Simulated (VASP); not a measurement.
# CsBr (Pmmm) in VASP: single point with PBE

Aim: the single point of CsBr with PBE.

All numbers are computed with VASP 6.6.1; they aren't measurements. Logs are shortened: lines on timing, memory, paths and dates and some standing lists are left out, and cuts for length are marked.

## (1) The cell of the first run

Symmetry: Pmmm, No. 47, orthorhombic system. Conventional cell: a = 4.279 Å, b = 4.300 Å, c = 4.547 Å, α = 90.00°, β = 90.00°, γ = 90.00°. Within 5.0 Å of Cs (site symmetry mmm) lie 8 Br at 3.79 Å and 6 Cs at 4.28 to 4.55 Å. Within 5.0 Å of Br (site symmetry mmm) lie 8 Cs at 3.79 Å and 6 Br at 4.28 to 4.55 Å.

## (2) Single point, PBE (strained)

Input file INCAR:

```
SYSTEM = CsBr
PREC = Accurate ; ENCUT = 500
EDIFF = 1E-6 ; ISMEAR = 0
SIGMA = 0.02 ; LREAL = .FALSE.
LASPH = .TRUE. ; NELM = 120
ALGO = Normal ; ISIF = 2
LWAVE = .FALSE. ; LCHARG = .FALSE.
GGA = PE ; NBANDS = 15
GGA_COMPAT = .FALSE.
```

Input file KPOINTS:

```
Automatic mesh
0
G
  6 6 6
  0 0 0
```

Input file POSCAR:

```
CsBr
1.0
    4.5468459600      0.0000000000      0.0000000000
    0.0000000000      4.2792281200      0.0000000000
    0.0000000000      0.0000000000      4.3001438000
Cs Br
1 1
Direct
    0.0000000000      0.0000000000      0.0000000000
    0.5000000000      0.5000000000      0.5000000000
```

Potentials or basis: VASP PAW PBE potentials, release 64 (Cs_sv, Br).

Started as:

```bash
> cat potpaw_PBE.64/Cs_sv/POTCAR potpaw_PBE.64/Br/POTCAR > POTCAR
> mpirun -np 1 vasp_std > vasp.out
```

OUTCAR:

```text
SYSTEM = CsBr
   PREC = Accurate
   ENCUT = 500
   EDIFF = 1E-6
   ISMEAR = 0
   LREAL = .FALSE.
   LASPH = .TRUE.
   NELM = 120
   ISIF = 2
   GGA = PE

 ion  position               nearest neighbor table
   1  0.000  0.000  0.000-
   2  0.500  0.500  0.500-

  LATTYP: Found a simple orthorhombic cell.
 ALAT       =     4.2792281200
 B/A-ratio  =     1.0048877226
 C/A-ratio  =     1.0625388113

  Lattice vectors:

 A1 = (   0.0000000000,   4.2792281200,   0.0000000000)
 A2 = (   0.0000000000,   0.0000000000,   4.3001438000)
 A3 = (   4.5468459600,   0.0000000000,   0.0000000000)

Analysis of symmetry for initial positions (statically):
=====================================================================
 Subroutine PRICEL returns:
 Original cell was already a primitive cell.

 Routine SETGRP: Setting up the symmetry group for a
 simple orthorhombic supercell.

 Subroutine GETGRP returns: Found  8 space group operations
 (whereof  8 operations were pure point group operations)
 out of a pool of  8 trial point group operations.

The static configuration has the point symmetry D_2h.

Analysis of symmetry for dynamics (positions and initial velocities):
=====================================================================
 Subroutine PRICEL returns:
 Original cell was already a primitive cell.

 Routine SETGRP: Setting up the symmetry group for a
 simple orthorhombic supercell.

 Subroutine GETGRP returns: Found  8 space group operations
 (whereof  8 operations were pure point group operations)
 out of a pool of  8 trial point group operations.

The dynamic configuration has the point symmetry D_2h.

 Subroutine INISYM returns: Found  8 space group operations
 (whereof  8 operations are pure point group operations),
 and found     1 'primitive' translations

----------------------------------------------------------------------------------------

                                     Primitive cell

  volume of cell :      83.6679

  direct lattice vectors                    reciprocal lattice vectors
     4.546845960  0.000000000  0.000000000     0.219932676  0.000000000  0.000000000
     0.000000000  4.279228120  0.000000000     0.000000000  0.233687004  0.000000000
     0.000000000  0.000000000  4.300143800     0.000000000  0.000000000  0.232550363

  length of vectors
     4.546845960  4.279228120  4.300143800     0.219932676  0.233687004  0.232550363

  position of ions in fractional coordinates (direct lattice)
     0.000000000  0.000000000  0.000000000
     0.500000000  0.500000000  0.500000000

  ion indices of the primitive-cell ions
   primitive index   ion index
                 1           1
                 2           2

----------------------------------------------------------------------------------------

 KPOINTS: Automatic mesh

Automatic generation of k-mesh.
 Grid dimensions read from file:
 generate k-points for:    6    6    6

 Generating k-lattice:

  Cartesian coordinates                     Fractional coordinates (reciprocal lattice)
     0.036655446  0.000000000  0.000000000     0.166666667  0.000000000  0.000000000
     0.000000000  0.038947834  0.000000000     0.000000000  0.166666667  0.000000000
     0.000000000  0.000000000  0.038758394     0.000000000  0.000000000  0.166666667

  Length of vectors
     0.036655446  0.038947834  0.038758394

  Shift w.r.t. Gamma in fractional coordinates (k-lattice)
     0.000000000  0.000000000  0.000000000

 Subroutine IBZKPT returns following result:
 ===========================================

 Found     64 irreducible k-points:

 Following reciprocal coordinates:
            Coordinates               Weight
  0.000000  0.000000  0.000000      1.000000
  0.166667  0.000000  0.000000      2.000000
  0.333333  0.000000  0.000000      2.000000
  0.500000  0.000000  0.000000      1.000000
  0.000000  0.166667  0.000000      2.000000
  0.166667  0.166667  0.000000      4.000000
[... 16 lines left out ...]
  0.333333  0.166667  0.166667      8.000000
  0.500000  0.166667  0.166667      4.000000
 [... further k-points ...]
   k-points           NKPTS =     64   k-points in BZ     NKDIM =     64   number of bands    NBANDS=     15
   number of dos      NEDOS =    301   number of ions     NIONS =      2
   total plane-waves  NPLWV =  36864
   dimension x,y,z NGX =    36 NGY =   32 NGZ =   32
   dimension x,y,z NGXF=    72 NGYF=   64 NGZF=   64
   ions per type =               1   1
   NGX,Y,Z   is equivalent  to a cutoff of  13.16, 12.43, 12.37 a.u.
   NGXF,Y,Z  is equivalent  to a cutoff of  26.33, 24.86, 24.74 a.u.
 SYSTEM =  CsBr
   PREC   = accura    normal or accurate (medium, high low for compatibility)
   ISTART =      0    job   : 0-new  1-cont  2-samecut
   ICHARG =      2    charge: 1-file 2-atom 10-const
   ISPIN  =      1    spin polarized calculation?
   LNONCOLLINEAR =      F non collinear calculations
   LSORBIT =      F    spin-orbit coupling
   LASPH  =      T    aspherical Exc in radial PAW
   ENCUT  =  500.0 eV  36.75 Ry    6.06 a.u.   8.29  7.80  7.84*2*pi/ulx,y,z
   NELM   =    120;   NELMIN=  2; NELMDL= -5     # of ELM steps
   EDIFF  = 0.1E-05   stopping-criterion for ELM
   LREAL  =      F    real-space projection
   EDIFFG = 0.1E-04   stopping-criterion for IOM
   NSW    =      0    number of steps for IOM
   IBRION =     -1    ionic relax: 0-MD 1-quasi-New 2-CG
   NFREE  =      0    steps in history (QN), initial steepest desc. (CG)
   ISIF   =      2    stress and relaxation
   ISYM   =      2    0-nonsym 1-usesym 2-fastsym
   POTIM  = 0.5000    time-step for ionic-motion
   TEBEG  =    0.0;   TEEND  =   0.0 temperature during run
   PSTRESS=    0.0 pullay stress
   NELECT =      16.0000    total number of electrons
   NUPDOWN=      -1.0000    fix difference up-down
   EMIN   =  10.00;   EMAX   =-10.00  energy-range for DOS
   EFERMI =   0.00;   METHOD = LEGACY
   ISMEAR =     0;   SIGMA  =   0.02  broadening in eV -4-tet -1-fermi 0-gaus
   EFERMI_NEDOS =   21; number of points for ismear=-14 and -15
   IALGO  =     38    algorithm
   IMIX   =      4    mixing-type and parameters
     AMIX     =   0.40;   BMIX     =  1.00
     AMIX_MAG =   1.60;   BMIX_MAG =  1.00
  volume/ion in A,a.u.               =      41.83       282.31
  Fermi-wavevector in a.u.,A,eV,Ry     =   0.943181  1.782355 12.103625  0.889591
  Thomas-Fermi vector in A             =   2.070864
   LORBIT       =      0    0 simple, 1 ext, 2 COOP (PROOUT), +10 PAW based schemes
   GGA     = PE    functional components
   LHFCALC =     F    Hartree Fock is set to
   AEXX    =    0.0000 exact exchange contribution
   IVDW    =     0    specifies the selected vdW correction
   LEPSILON=     F    determine dielectric tensor
   LRPA    =     F    only Hartree local field effects (RPA)
 non-spin polarized calculation
 Gauss-broadening in eV      SIGMA  =   0.02
  energy-cutoff  :      500.00
  volume of cell :       83.67
 maximum number of plane-waves:      2144
 NGX is ok and might be reduce to    36
   NGX = 17   NGY = 15   NGZ = 15

 number of electron      16.0000000 magnetization

 Free energy of the ion-electron system (eV)
  ---------------------------------------------------
  ext. energy  EPLUGINS =         0.00000000
  ---------------------------------------------------
  free energy    TOTEN  =        -6.01062519 eV

  energy without entropy =       -6.01062519  energy(sigma->0) =       -6.01062519

 E-fermi :  -0.3803     XC(G=0):  -7.8072

 val. band max:       -0.4851992838   @ k =   0.5000   0.0000   0.5000
 cond. band min:       3.6682545663   @ k =   0.0000   0.0000   0.0000
 fundamental gap:      4.1534538501
 Fermi energy:        -0.3803275884

 k-point     1 :       0.0000    0.0000    0.0000
  band No.  band energies     occupation
      1     -20.4748      2.00000
      2     -12.8745      2.00000
      3      -7.1436      2.00000
      4      -7.0606      2.00000
      5      -7.0512      2.00000
      6      -0.7166      2.00000
      7      -0.5300      2.00000
      8      -0.5109      2.00000
      9       3.6683      0.00000
     10       4.3587      0.00000
     11       4.4267      0.00000
     12       8.1903      0.00000
     13       8.2313      0.00000
     14       8.6260      0.00000
     15      10.9555      0.00000

 k-point     2 :       0.1667    0.0000    0.0000
  band No.  band energies     occupation
      1     -20.4680      2.00000
      2     -12.8804      2.00000
      3      -7.1933      2.00000
      4      -7.0453      2.00000
      5      -7.0361      2.00000
      6      -1.0384      2.00000
      7      -0.5722      2.00000
      8      -0.5516      2.00000
      9       4.2500      0.00000
     10       4.5693      0.00000
     11       4.8278      0.00000
     12       8.1699      0.00000
     13       8.2047      0.00000
     14       8.7318      0.00000
     15       9.8107      0.00000

 k-point     3 :       0.3333    0.0000    0.0000
  band No.  band energies     occupation
      1     -20.4541      2.00000
      2     -12.8929      2.00000
      3      -7.2851      2.00000
      4      -7.0140      2.00000
      5      -7.0054      2.00000
      6      -1.5546      2.00000
      7      -0.6575      2.00000
      8      -0.6339      2.00000
      9       4.9325      0.00000
     10       5.4444      0.00000
     11       5.9683      0.00000
     12       8.2249      0.00000
     13       8.2462      0.00000
     14       8.4409      0.00000
     15       8.9804      0.00000
[... 343 lines left out ...]
 k-point    23 :       0.3333    0.1667    0.1667
  band No.  band energies     occupation
      1     -20.4314      2.00000
      2     -12.8519      2.00000
      3      -7.3241      2.00000
      4      -7.1543      2.00000
      5      -7.1480      2.00000
      6      -1.3516      2.00000
      7      -0.9004      2.00000
      8      -0.7546      2.00000
      9       5.6347      0.00000
     10       5.6831      0.00000
     11       6.3342      0.00000
     12       7.4373      0.00000
     13       7.5030      0.00000
     14       7.6160      0.00000
     15      10.1763      0.00000

 k-point    24 :       0.5000    0.1667    0.1667
  band No.  band energies     occupation
      1     -20.4249      2.00000
      2     -12.8482      2.00000
      3      -7.3806      2.00000
      4      -7.1788      2.00000
      5      -7.1287      2.00000
      6      -1.4825      2.00000
      7      -0.9586      2.00000
      8      -0.7003      2.00000
      9       5.7510      0.00000
     10       6.1221      0.00000
     11       6.1419      0.00000
     12       7.4446      0.00000
     13       7.6791      0.00000
     14       8.4717      0.00000
     15       9.8732      0.00000

 [... further k-points ...]

------------------------ aborting loop because EDIFF is reached ----------------------------------------

  FORCE on cell =-STRESS in cart. coord.  units (eV):
  Direction    XX          YY          ZZ          XY          YZ          ZX
  --------------------------------------------------------------------------------------
  -------------------------------------------------------------------------------------
  Total       -0.3574078      0.3413324      0.2838766      0.0000000      0.0000000      0.0000000
  in kB       -6.8440942      6.5362611      5.4360257      0.0000000      0.0000000      0.0000000
  external PRESSURE =       1.7093975 kB  Pullay stress =       0.0000000 kB

 VOLUME and BASIS-vectors are now :
 -----------------------------------------------------------------------------
  energy-cutoff  :      500.00
  volume of cell :       83.67
      direct lattice vectors                 reciprocal lattice vectors
     4.546845960  0.000000000  0.000000000     0.219932676  0.000000000  0.000000000
     0.000000000  4.279228120  0.000000000     0.000000000  0.233687004  0.000000000
     0.000000000  0.000000000  4.300143800     0.000000000  0.000000000  0.232550363

 POSITION                                       TOTAL-FORCE (eV/Angst)
 -----------------------------------------------------------------------------------
      0.00000      0.00000      0.00000         0.000000      0.000000      0.000000
      2.27342      2.13961      2.15007         0.000000      0.000000      0.000000
 -----------------------------------------------------------------------------------
    total drift:                                0.000000      0.000000      0.000000

  FREE ENERGIE OF THE ION-ELECTRON SYSTEM (eV)
  ---------------------------------------------------
  free  energy   TOTEN  =        -6.0106251867 eV

  energy  without entropy=       -6.0106251867  energy(sigma->0) =       -6.01062519
```

It took 59 s on 1 thread of AMD EPYC 7R43 (Zen 3), shared host; peak memory 0.19 GiB.

Results:

| Property | Result |
| --- | --- |
| Free energy | -6.0106 eV |
| Pressure | 0.2 GPa |
| Band gap on the k mesh | 4.15 eV (least direct gap 4.18 eV) |

Caveat: the cell differs from its parent crystal (strained); spin-orbit coupling is left out, which moves the levels of the heavy elements. A k mesh can miss the band edges.
